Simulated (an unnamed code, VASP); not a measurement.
Given: the input of a run of VASP 6.6.1 on LaMnIn.

The input INCAR:

```
SYSTEM = LaMnIn
PREC = Accurate
ENCUT = 520
EDIFF = 1E-6
ISMEAR = -1
SIGMA = 0.05
LREAL = .False.
LASPH = .True.
NELM = 150
ALGO = Fast
ISIF = 2
LWAVE = .False.
LCHARG = .False.
ISPIN = 2
MAGMOM = 0 0 4
LORBIT = 11
LMAXMIX = 6
GGA = PE
IBRION = 2
NSW = 60
EDIFFG = -0.01
KPAR = 2
```

Contents of KPOINTS:

```
Automatic mesh
0
Gamma
  6 6 6
  0 0 0
```

Contents of POSCAR:

```
LaMnIn
1.0
    4.6852075701      0.0000000000      0.0000000000
   -2.3426037850      4.0575087777      0.0000000000
    0.0000000000      0.0000000000      4.0965590000
La In Mn
1 1 1
Direct
    0.0000000000      0.0000000000      0.0000000000
    0.3333333333      0.6666666667      0.5000000000
    0.6666666667      0.3333333333      0.5000000000
```

Potentials or basis: VASP PAW PBE potentials, release 64 (La, In_d, Mn_pv).

Run with:

```sh
$ cat potpaw_PBE.64/La/POTCAR potpaw_PBE.64/In_d/POTCAR potpaw_PBE.64/Mn_pv/POTCAR > POTCAR
$ mpirun -np 2 vasp_std > vasp.out
```

Task: Translate it to the unnamed code. Potentials there: unnamed-code PAW.

Result: As run (the cutoff follows the program's own potentials):

Contents of input.yaml:

```yaml
crystal:
  lattice:
    - [4.6852075701, 0.0, 0.0]
    - [-2.342603785, 4.0575087777, 0.0]
    - [0.0, 0.0, 4.096559]
  atoms:
    - { symbol: La, position: [0.0, 0.0, 0.0] }
    - { symbol: In, position: [0.3333333333, 0.6666666667, 0.5] }
    - { symbol: Mn, position: [0.6666666667, 0.3333333333, 0.5], spin: 4.0 }
hamiltonian:
  xc: pbe
  pseudopotentials: { kind: paw }
magnetization:
  spin_polarized: true
kpoints:
  mp_grid: { grid: [6, 6, 6] }
scf:
  occupations: { method: fermi_dirac, width: 0.05 }
output:
  forces: true
  stress: true
  eigenvalues: true
relax:
  f_tol: 0.01
  max_steps: 40
```

Potentials or basis: unnamed-code PAW.

The run is started by

```console
$ dft run input.yaml --threads 2 --pin off --max-ram 5632MiB --backend cpu --events-out ev --progress --plain --runs-dir out
```

Both were run:

|  | VASP | unnamed code | unnamed code less VASP |
| --- | --- | --- | --- |
| gap on the k mesh at the Fermi level, each at its own relaxed structure (eV) | none | none | - |
| net moment per atom (μB) | 1.09 | 1.09 | +0.001 |
| size of the moment on the site where the two differ most (μB) | 0.09 | 0.05 | -0.038 |

Site moments also hang on the region over which each program counts them. A gap of «none» marks a metal or a gap that the smearing closes. VASP's potentials hold 37 valence electrons a cell and the unnamed code's 39, so a difference there can come from the potentials and not from the codes.

Neither program's run includes spin-orbit coupling. Noted on VASP's run: the relaxation stopped at its first step, so nothing moved. Noted on the unnamed code's run: the relaxation stopped at its first step, so nothing moved.

Run times:

- unnamed code: 7.2 s of wall time on 2 threads of an Intel Xeon Platinum 8488C (Sapphire Rapids), started by `dft run input.yaml --threads 2 --pin off --max-ram 5632MiB --backend cpu --events-out ev --progress --plain --runs-dir out`.

Each time is that of a single run on a host shared with other jobs, which can slow it. The unnamed code's time covers its whole relaxation. The unnamed code was a development build.
